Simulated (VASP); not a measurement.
Here is a VASP 6.6.1 calculation.

INCAR

```
SYSTEM = SiC
PREC = Accurate ; ENCUT = 520
EDIFF = 1E-6 ; ISMEAR = -1
SIGMA = 0.05 ; LREAL = .FALSE.
LASPH = .TRUE. ; NELM = 120
ALGO = Normal ; ISIF = 2
LWAVE = .FALSE. ; LCHARG = .FALSE.
GGA = PS ; NBANDS = 11
GGA_COMPAT = .FALSE. ; NELMDL = -8
```

The input KPOINTS:

```
regular mesh
0
G
  9 9 1
  0 0 0
```

POSCAR

```
SiC
1.0
    3.1470750591      0.0000002887      0.0000000000
   -1.5735377796      2.7254468045      0.0000000000
    0.0000000000      0.0000000000     15.0000000000
Si C
1 1
Direct
    0.3333330000      0.6666670000      0.5000000000
    0.6666670000      0.3333330000      0.5000000000
```

Potentials or basis: VASP PAW PBE potentials, release 64 (Si, C).

The run is started by

```sh
$ cat potpaw_PBE.64/Si/POTCAR potpaw_PBE.64/C/POTCAR > POTCAR
$ mpirun -np 1 vasp_std > vasp.out
```

Predict the band gap on the k mesh.

2.38 eV, direct.

Time and hardware: the PBEsol single point behind this (2 atoms in its input) took 16 s (wall time) on one MPI rank of Intel Xeon Platinum 8488C (Sapphire Rapids). The host was shared, so the time is rough.
